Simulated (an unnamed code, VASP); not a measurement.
**Two plane-wave programs on TiCo3**

```xyz
8
Lattice="5.0478 -0.0284 -0.0007 0.0210 3.6815 -0.0451 -0.0006 0.0615 5.0490" Properties=species:S:1:pos:R:3 pbc="T T T"
Ti    1.0032    1.2083   -0.7167
Ti    3.5267    1.2248    1.8077
Co    4.7988    3.1045    5.5717
Co    2.2755    3.0573    0.5228
Co    1.0028    1.2393    1.8077
Co    3.5264    1.2556    4.3323
Co    2.2751    3.0880    3.0473
Co    4.7990    3.0739    3.0473
```

Alike in both runs: functional PBE; k mesh 3 × 3 × 3; occupations gaussian, width 0.1 eV; collinear spin.

The unnamed code relaxed the structure, and its values are those at the end. VASP's run is a single point on that final structure, the one shown.

|  | VASP | unnamed code |
| --- | --- | --- |
| version | VASP 6.6.1 | unnamed code |
| potentials or method | VASP PAW PBE potentials, release 64 (Ti_sv, Co) | scalar-relativistic, plane waves, PAW |
| plane-wave cutoff (eV) | 520 | 420 |
| valence electrons in the cell | 78 | 126 |

```tsv
	VASP	unnamed code	unnamed code less VASP
gap on the k mesh at the Fermi level (eV)	none	none	-
net moment per atom (μB)	0.70	0.69	-0.003
size of the moment on the site where the two differ most (μB)	0.43	0.39	-0.044
```

Site moments also hang on the region over which each program counts them. A gap of «none» marks a metal or a gap that the smearing closes. The functional is the same, so the differences come from potentials, cutoffs and numerics. VASP's potentials hold 78 valence electrons a cell and the unnamed code's 126, so a difference there can come from the potentials and not from the codes.

The k mesh is coarse, so the values compare programs but aren't converged.

Run times:

- unnamed code: 12 min of wall time on 2 threads of an Intel Xeon at 2.5 GHz (Skylake/Cascade Lake), started by `dft run input.yaml --threads 2 --pin off --max-ram 5120MiB --backend cpu --events-out ev --progress --plain --runs-dir out`.

Each run was timed once on a shared host, so it is rough. The unnamed code's time covers its whole relaxation, of 14 steps. The unnamed code was a development build. These times show the scale of the cost.
